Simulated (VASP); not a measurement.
Wanted: the native input for a VASP 6.6.1 run.

| Property | Result |
| --- | --- |
| Task | single point |
| Functional | LDA |
| Potentials or basis | VASP PAW LDA potentials, release 64 (Al, Co) |
| Cutoff | 520 eV |
| k mesh | 14 × 14 × 14 |
| Occupations | gaussian, width 0.1 eV |
| Spin | no spin polarisation |
| Dipole correction | no |
| Further INCAR settings | ALGO = Normal; EDIFF = 1e-07; NBANDS = 13 |

The structure of AlCo lies in POSCAR:

```
AlCo
1.0
    2.7937192601      0.0000000000      0.0000000000
    0.0000000000      2.7937192601      0.0000000000
    0.0000000000      0.0000000000      2.7937192601
Al Co
1 1
Direct
    0.0000000000      0.0000000000      0.0000000000
    0.5000000000      0.5000000000      0.5000000000
```

The input as run:

INCAR

```
SYSTEM = AlCo
PREC     = Accurate       ! precision mode
ENCUT    = 520            ! plane-wave cutoff, eV
EDIFF    = 1E-7           ! SCF threshold, eV
ISMEAR   = 0              ! smearing method
SIGMA    = 0.1            ! smearing width, eV
LREAL    = .False.        ! projectors in reciprocal space
LASPH    = .True.         ! aspherical terms in the spheres
NELM     = 80             ! most SCF steps
ALGO     = Normal         ! electronic algorithm
ISIF     = 2              ! what is computed and relaxed
LWAVE    = .False.        ! write WAVECAR
LCHARG   = .False.        ! write CHGCAR
NBANDS   = 13             ! bands
```

KPOINTS

```
Automatic mesh
0
Gamma
  14 14 14
  0 0 0
```

Potentials or basis: VASP PAW LDA potentials, release 64 (Al, Co).

The run is started by

```sh
$ cat potpaw_LDA.64/Al/POTCAR potpaw_LDA.64/Co/POTCAR > POTCAR
$ mpirun -np 1 vasp_std > vasp.out
```

It gave:

| Property | Result |
| --- | --- |
| Pressure | 0.3 GPa |
| Band gap on the k mesh | zero (bands 6 and 7 overlap by 2.72 eV) |

Caveat: the run has no spin polarisation.

It took 26 s on 1 thread of AMD EPYC 7R43 64-Core Processor (Zen 3), on a shared host, peak memory 0.12 GiB.
